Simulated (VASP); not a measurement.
# ZnCd2SeS2 (Cmmm) in VASP: single point with PBE

Aim: the single point of ZnCd2SeS2 with PBE.

Program: VASP 6.6.1. These are calculated values, not measurements. Logs are shortened: lines on timing, memory, paths and dates and some standing lists are left out, and cuts for length are marked.

## 1. The cell of the first run

The structure is orthorhombic, space group Cmmm (No. 65). The conventional cell has a = 7.409 Å, b = 9.646 Å, c = 3.965 Å, α = 90.00°, β = 90.00°, γ = 90.00°. Within 3.7 Å of Zn (site symmetry mmm) lie 2 Cd at 2.72 Å and 8 S at 3.63 Å. Within 3.6 Å of Cd (site symmetry m2m) lie 1 Zn at 2.72 Å and 4 S at 2.73 Å and 2 Se at 2.89 Å. Within 3.8 Å of Se (site symmetry mmm) lie 4 Cd at 2.89 Å and 4 S at 3.04 Å. Within 3.8 Å of S (site symmetry 2/m) lie 4 Cd at 2.73 Å and 2 Se at 3.04 Å and 4 Zn at 3.63 Å and 2 S at 3.70 Å.

The cell was generated, and may not be a known phase.

## 2. Single point, PBE

INCAR reads:

```
SYSTEM = ZnCd2SeS2
ALGO = Normal
EDIFF = 1E-6
ENCUT = 500
GGA = PE
GGA_COMPAT = .False.
ISIF = 2
ISMEAR = 0
LASPH = .True.
LCHARG = .False.
LREAL = .False.
LWAVE = .False.
NBANDS = 36
NELM = 120
PREC = Accurate
SIGMA = 0.15
```

KPOINTS reads:

```
k-points
0
Gamma
  2 2 3
  0 0 0
```

POSCAR reads:

```
ZnCd2SeS2
1.0
    3.7045156242     -4.8228667351      0.0000000000
    3.7045156242      4.8228667351      0.0000000000
    0.0000000000      0.0000000000      3.9652852555
Zn Cd Se S
1 2 1 2
Direct
    0.0000000000      0.0000000000      0.0000000000
    0.7179138116      0.2820861884      0.0000000000
    0.2820861884      0.7179138116      0.0000000000
    0.5000000000      0.5000000000      0.5000000000
    0.5000000000      0.0000000000      0.5000000000
    0.0000000000      0.5000000000      0.5000000000
```

Potentials or basis: VASP PAW PBE potentials, release 64 (Zn, Cd, Se, S).

Started as:

```sh
$ cat potpaw_PBE.64/Zn/POTCAR potpaw_PBE.64/Cd/POTCAR potpaw_PBE.64/Se/POTCAR potpaw_PBE.64/S/POTCAR > POTCAR
$ mpirun -np 1 vasp_std > vasp.out
```

OUTCAR:

```text
SYSTEM = ZnCd2SeS2
   EDIFF = 1E-6
   ENCUT = 500
   GGA = PE
   ISIF = 2
   ISMEAR = 0
   LASPH = .True.
   LREAL = .False.
   NELM = 120
   PREC = Accurate

 ion  position               nearest neighbor table
   1  0.000  0.000  0.000-   2 2.72   3 2.72
   2  0.718  0.282  0.000-   1 2.72   5 2.73   6 2.73   5 2.73   6 2.73   4 2.89   4 2.89   3 3.76
                             3 3.76
   3  0.282  0.718  0.000-   1 2.72   5 2.73   6 2.73   5 2.73   6 2.73   4 2.89   4 2.89   2 3.76
                             2 3.76
   4  0.500  0.500  0.500-   2 2.89   3 2.89   2 2.89   3 2.89
   5  0.500  0.000  0.500-   2 2.73   3 2.73   2 2.73   3 2.73
   6  0.000  0.500  0.500-   2 2.73   3 2.73   2 2.73   3 2.73

  LATTYP: Found a base centered orthorhombic cell.
 ALAT       =     7.4090312484
 B/A-ratio  =     1.3018886204
 C/A-ratio  =     0.5351961846

  Lattice vectors:

 A1 = (   3.7045156242,  -4.8228667351,   0.0000000000)
 A2 = (   3.7045156242,   4.8228667351,   0.0000000000)
 A3 = (   0.0000000000,   0.0000000000,   3.9652852555)

Analysis of symmetry for initial positions (statically):
=====================================================================
 Subroutine PRICEL returns:
 Original cell was already a primitive cell.

 Routine SETGRP: Setting up the symmetry group for a
 base centered orthorhombic supercell.

 Subroutine GETGRP returns: Found  8 space group operations
 (whereof  8 operations were pure point group operations)
 out of a pool of  8 trial point group operations.

The static configuration has the point symmetry D_2h.

Analysis of symmetry for dynamics (positions and initial velocities):
=====================================================================
 Subroutine PRICEL returns:
 Original cell was already a primitive cell.

 Routine SETGRP: Setting up the symmetry group for a
 base centered orthorhombic supercell.

 Subroutine GETGRP returns: Found  8 space group operations
 (whereof  8 operations were pure point group operations)
 out of a pool of  8 trial point group operations.

The dynamic configuration has the point symmetry D_2h.

 Subroutine INISYM returns: Found  8 space group operations
 (whereof  8 operations are pure point group operations),
 and found     1 'primitive' translations

----------------------------------------------------------------------------------------

                                     Primitive cell

  volume of cell :     141.6906

  direct lattice vectors                    reciprocal lattice vectors
     3.704515624 -4.822866735  0.000000000     0.134970412 -0.103672780  0.000000000
     3.704515624  4.822866735  0.000000000     0.134970412  0.103672780  0.000000000
     0.000000000  0.000000000  3.965285255     0.000000000  0.000000000  0.252188666

  length of vectors
     6.081404406  6.081404406  3.965285255     0.170191238  0.170191238  0.252188666

  position of ions in fractional coordinates (direct lattice)
     0.000000000  0.000000000  0.000000000
     0.717913812  0.282086188  0.000000000
     0.282086188  0.717913812  0.000000000
     0.500000000  0.500000000  0.500000000
     0.500000000  0.000000000  0.500000000
     0.000000000  0.500000000  0.500000000

  ion indices of the primitive-cell ions
   primitive index   ion index
                 1           1
                 2           2
                 3           3
                 4           4
                 5           5
                 6           6

----------------------------------------------------------------------------------------

 KPOINTS: k-points

Automatic generation of k-mesh.
 Grid dimensions read from file:
 generate k-points for:    2    2    3

 Generating k-lattice:

  Cartesian coordinates                     Fractional coordinates (reciprocal lattice)
     0.067485206 -0.051836390  0.000000000     0.500000000  0.000000000  0.000000000
     0.067485206  0.051836390  0.000000000     0.000000000  0.500000000  0.000000000
     0.000000000  0.000000000  0.084062889     0.000000000  0.000000000  0.333333333

  Length of vectors
     0.085095619  0.085095619  0.084062889

  Shift w.r.t. Gamma in fractional coordinates (k-lattice)
     0.000000000  0.000000000  0.000000000

 Subroutine IBZKPT returns following result:
 ===========================================

 Found      6 irreducible k-points:

 Following reciprocal coordinates:
            Coordinates               Weight
  0.000000  0.000000  0.000000      1.000000
  0.500000  0.000000  0.000000      2.000000
  0.500000  0.500000  0.000000      1.000000
  0.000000  0.000000  0.333333      2.000000
  0.500000  0.000000  0.333333      4.000000
  0.500000  0.500000  0.333333      2.000000
   k-points           NKPTS =      6   k-points in BZ     NKDIM =      6   number of bands    NBANDS=     36
   number of dos      NEDOS =    301   number of ions     NIONS =      6
   total plane-waves  NPLWV =  69120
   dimension x,y,z NGX =    48 NGY =   48 NGZ =   30
   dimension x,y,z NGXF=    96 NGYF=   96 NGZF=   60
   ions per type =               1   2   1   2
   NGX,Y,Z   is equivalent  to a cutoff of  13.12, 13.12, 12.58 a.u.
   NGXF,Y,Z  is equivalent  to a cutoff of  26.24, 26.24, 25.16 a.u.
 SYSTEM =  ZnCd2SeS2
   PREC   = accura    normal or accurate (medium, high low for compatibility)
   ISTART =      0    job   : 0-new  1-cont  2-samecut
   ICHARG =      2    charge: 1-file 2-atom 10-const
   ISPIN  =      1    spin polarized calculation?
   LNONCOLLINEAR =      F non collinear calculations
   LSORBIT =      F    spin-orbit coupling
   LASPH  =      T    aspherical Exc in radial PAW
   ENCUT  =  500.0 eV  36.75 Ry    6.06 a.u.  11.09 11.09  7.23*2*pi/ulx,y,z
   NELM   =    120;   NELMIN=  2; NELMDL= -5     # of ELM steps
   EDIFF  = 0.1E-05   stopping-criterion for ELM
   LREAL  =      F    real-space projection
   EDIFFG = 0.1E-04   stopping-criterion for IOM
   NSW    =      0    number of steps for IOM
   IBRION =     -1    ionic relax: 0-MD 1-quasi-New 2-CG
   NFREE  =      0    steps in history (QN), initial steepest desc. (CG)
   ISIF   =      2    stress and relaxation
   ISYM   =      2    0-nonsym 1-usesym 2-fastsym
   POTIM  = 0.5000    time-step for ionic-motion
   TEBEG  =    0.0;   TEEND  =   0.0 temperature during run
   PSTRESS=    0.0 pullay stress
   NELECT =      54.0000    total number of electrons
   NUPDOWN=      -1.0000    fix difference up-down
   EMIN   =  10.00;   EMAX   =-10.00  energy-range for DOS
   EFERMI =   0.00;   METHOD = LEGACY
   ISMEAR =     0;   SIGMA  =   0.15  broadening in eV -4-tet -1-fermi 0-gaus
   EFERMI_NEDOS =   21; number of points for ismear=-14 and -15
   IALGO  =     38    algorithm
   IMIX   =      4    mixing-type and parameters
     AMIX     =   0.40;   BMIX     =  1.00
     AMIX_MAG =   1.60;   BMIX_MAG =  1.00
  volume/ion in A,a.u.               =      23.62       159.36
  Fermi-wavevector in a.u.,A,eV,Ry     =   1.186932  2.242976 19.167979  1.408807
  Thomas-Fermi vector in A             =   2.323094
   LORBIT       =      0    0 simple, 1 ext, 2 COOP (PROOUT), +10 PAW based schemes
   GGA     = PE    functional components
   LHFCALC =     F    Hartree Fock is set to
   AEXX    =    0.0000 exact exchange contribution
   IVDW    =     0    specifies the selected vdW correction
   LEPSILON=     F    determine dielectric tensor
   LRPA    =     F    only Hartree local field effects (RPA)
 non-spin polarized calculation
 Gauss-broadening in eV      SIGMA  =   0.15
  energy-cutoff  :      500.00
  volume of cell :      141.69
 maximum number of plane-waves:      3620
 NGX is ok and might be reduce to    48

 number of electron      54.0000012 magnetization

 Free energy of the ion-electron system (eV)
  ---------------------------------------------------
  ext. energy  EPLUGINS =         0.00000000
  ---------------------------------------------------
  free energy    TOTEN  =       -14.06285594 eV

  energy without entropy =      -14.02684979  energy(sigma->0) =      -14.04485286

 E-fermi :   1.9166     XC(G=0):  -9.5534

 val. band max:        1.8599003088   @ k =   0.0000   0.0000   0.0000
 cond. band min:       2.0411408213   @ k =   0.5000   0.5000   0.0000
 fundamental gap:      0.1812405124
 Fermi energy:         1.9166388067

 k-point     1 :       0.0000    0.0000    0.0000
  band No.  band energies     occupation
      1     -11.4522      2.00000
      2      -9.8410      2.00000
      3      -9.4953      2.00000
      4      -6.4611      2.00000
      5      -6.3688      2.00000
      6      -6.1836      2.00000
[... 28 lines left out ...]
     35       7.9476      0.00000
     36       9.0248      0.00000

 k-point     2 :       0.5000    0.0000    0.0000
  band No.  band energies     occupation
      1     -11.1317      2.00000
      2     -10.3028      2.00000
      3      -9.6117      2.00000
      4      -6.2527      2.00000
      5      -6.2222      2.00000
      6      -6.2202      2.00000
[... 28 lines left out ...]
     35       8.5906      0.00000
     36       9.1891      0.00000

 k-point     3 :       0.5000    0.5000    0.0000
  band No.  band energies     occupation
      1     -10.6912      2.00000
      2     -10.6005      2.00000
      3      -9.9062      2.00000
      4      -6.4343      2.00000
      5      -6.3744      2.00000
      6      -6.2485      2.00000
[... 28 lines left out ...]
     35       9.1193      0.00000
     36       9.5805      0.00000

 k-point     4 :       0.0000    0.0000    0.3333
  band No.  band energies     occupation
      1     -11.1311      2.00000
      2      -9.9616      2.00000
      3      -9.2926      2.00000
      4      -6.3805      2.00000
      5      -6.2685      2.00000
      6      -6.2566      2.00000
[... 28 lines left out ...]
     35       8.4552      0.00000
     36       9.5897      0.00000

 k-point     5 :       0.5000    0.0000    0.3333
  band No.  band energies     occupation
      1     -10.8912      2.00000
      2     -10.1196      2.00000
      3      -9.5527      2.00000
      4      -6.3337      2.00000
      5      -6.3146      2.00000
      6      -6.2186      2.00000
[... 28 lines left out ...]
     35       8.6145      0.00000
     36       9.2495      0.00000

 k-point     6 :       0.5000    0.5000    0.3333
  band No.  band energies     occupation
      1     -10.5027      2.00000
      2     -10.2134      2.00000
      3     -10.0194      2.00000
      4      -6.3309      2.00000
      5      -6.2641      2.00000
      6      -6.2350      2.00000
[... 28 lines left out ...]
     35       8.9946      0.00000
     36      10.0192      0.00000

------------------------ aborting loop because EDIFF is reached ----------------------------------------

  FORCE on cell =-STRESS in cart. coord.  units (eV):
  Direction    XX          YY          ZZ          XY          YZ          ZX
  --------------------------------------------------------------------------------------
  -------------------------------------------------------------------------------------
  Total        0.5373532     -0.2382665      0.5371198      0.0000000      0.0000000      0.0000000
  in kB        6.0761608     -2.6942158      6.0735223      0.0000000      0.0000000      0.0000000
  external PRESSURE =       3.1518224 kB  Pullay stress =       0.0000000 kB

 VOLUME and BASIS-vectors are now :
 -----------------------------------------------------------------------------
  energy-cutoff  :      500.00
  volume of cell :      141.69
      direct lattice vectors                 reciprocal lattice vectors
     3.704515624 -4.822866735  0.000000000     0.134970412 -0.103672780  0.000000000
     3.704515624  4.822866735  0.000000000     0.134970412  0.103672780  0.000000000
     0.000000000  0.000000000  3.965285255     0.000000000  0.000000000  0.252188666

 POSITION                                       TOTAL-FORCE (eV/Angst)
 -----------------------------------------------------------------------------------
      0.00000      0.00000      0.00000        -0.000000      0.000000      0.000000
      3.70452     -2.10194      0.00000        -0.000000     -0.027618      0.000000
      3.70452      2.10194      0.00000        -0.000000      0.027618     -0.000000
      3.70452      0.00000      1.98264         0.000000      0.000000      0.000000
      1.85226     -2.41143      1.98264        -0.000000      0.000000      0.000000
      1.85226      2.41143      1.98264        -0.000000      0.000000      0.000000
 -----------------------------------------------------------------------------------
    total drift:                               -0.000000     -0.000000     -0.000000

  FREE ENERGIE OF THE ION-ELECTRON SYSTEM (eV)
  ---------------------------------------------------
  free  energy   TOTEN  =       -14.0628559363 eV

  energy  without entropy=      -14.0268497901  energy(sigma->0) =      -14.04485286
```

Run time: 71 s. Hardware: 1 thread of AMD EPYC 7R13, shared host; peak memory 0.26 GiB.

What came out:

| Property | Result |
| --- | --- |
| Free energy | -14.0629 eV |
| Pressure | 0.3 GPa |
| Largest force | 0.028 eV/Å |
| Band gap on the k mesh | zero (bands 27 and 28 overlap by 1.49 eV) |

Forces in eV/Å, atoms in the order of the input:
```
Zn   0.000  0.000  0.000
Cd   0.000 -0.028  0.000
Cd   0.000  0.028  0.000
Se   0.000  0.000  0.000
S    0.000  0.000  0.000
S    0.000  0.000  0.000
```

Levels at points of the mesh, in eV from the Fermi level:
```
           k point  band 23  band 24  band 25  band 26  band 27  band 28  band 29  band 30  band 31  band 32
(0.00, 0.00, 0.00)    -2.48    -1.28    -0.39    -0.06     0.99     1.44     1.63     3.70     4.05     4.77
(0.50, 0.00, 0.00)    -1.72    -1.50    -1.32    -0.13    -0.13     1.26     1.49     3.07     3.40     4.22
(0.50, 0.50, 0.00)    -1.89    -1.42    -0.92    -0.88    -0.42     0.12     0.47     2.93     3.27     5.33
```

Caveat: the k points lie up to 0.53 Å⁻¹ apart, too coarse for converged energies and pressures of a metal.

The gap in the log of VASP goes by the Fermi energy; the results here count the filled bands.